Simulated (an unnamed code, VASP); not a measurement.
Given: the input of a run of the unnamed code on In3Se.

File input.yaml:

```yaml
crystal:
  lattice:
    - [4.803758, 0.0, 0.0]
    - [0.0, 4.803758, 0.0]
    - [0.0, 0.0, 4.803758]
  atoms:
    - { symbol: In, position: [0.487406, 0.508762, 0.000268] }
    - { symbol: In, position: [0.502397, -0.006466, 0.497843] }
    - { symbol: In, position: [-0.007182, 0.497285, 0.498873] }
    - { symbol: Se, position: [-0.00124, 0.000562, 0.000786] }
kpoints:
  mp_grid: { grid: [6, 6, 6] }
scf:
  occupations: { method: fermi_dirac, width: 0.05 }
hamiltonian:
  xc: pbesol
  pseudopotentials: { kind: all_electron, lapw: { basis_error: 0.001 } }
output:
  forces: true
  stress: true
  eigenvalues: true
  populations: true
```

Potentials or basis: all-electron LAPW, scalar-relativistic.

The run is started by

```bash
$ dft run input.yaml --threads 2 --pin off --max-ram 8192MiB --backend cpu --events-out ev --progress --plain --runs-dir out
```

Question: Translate it to VASP 6.6.1. Potentials there: VASP PAW PBE potentials, release 64 (In_d, Se).

Answer: As run (the cutoff follows the program's own potentials):

Contents of INCAR:

```
ALGO = Normal
EDIFF = 1E-6
ENCUT = 520
GGA = PS
ISIF = 2
ISMEAR = -1
LASPH = True
LCHARG = False
LREAL = False
LWAVE = False
NBANDS = 30
NELM = 100
PREC = Accurate
SIGMA = 0.05
```

KPOINTS

```
k-points
0
Gamma
  6 6 6
```

POSCAR

```
In3Se
1.0
    4.8037580000      0.0000000000      0.0000000000
    0.0000000000      4.8037580000      0.0000000000
    0.0000000000      0.0000000000      4.8037580000
In Se
3 1
Direct
    0.4874060000      0.5087620000      0.0002680000
    0.5023970000     -0.0064660000      0.4978430000
   -0.0071820000      0.4972850000      0.4988730000
   -0.0012400000      0.0005620000      0.0007860000
```

Potentials or basis: VASP PAW PBE potentials, release 64 (In_d, Se).

Command:

```console
$ cat potpaw_PBE.64/In_d/POTCAR potpaw_PBE.64/Se/POTCAR > POTCAR
$ mpirun -np 1 vasp_std > vasp.out
```

Both were run:

|  | VASP | unnamed code | unnamed code less VASP |
| --- | --- | --- | --- |
| gap on the k mesh at the Fermi level (eV) | none | none | - |
| pressure (GPa) | -2.9 | -2.9 | +0.03 |
| rms of the force components (eV/Å) | 0.034 | 0.034 | -0.0001 |

VASP's potentials were made for PBE, not for PBEsol. Atom by atom the forces differ by 0.000 eV/Å (rms over components). A gap of «none» marks a metal or a gap that the smearing closes. The unnamed code ran all-electron here, and VASP with PAW potentials.

How long it took:

- unnamed code: 90 s of wall time on 2 threads of an Arm Neoverse V2, started by `dft run input.yaml --threads 2 --pin off --max-ram 8192MiB --backend cpu --events-out ev --progress --plain --runs-dir out`.

Each run was timed once on a shared host, so it is rough. A run may also have computed things that aren't shown. The unnamed code was a development build. These times show the scale of the cost.
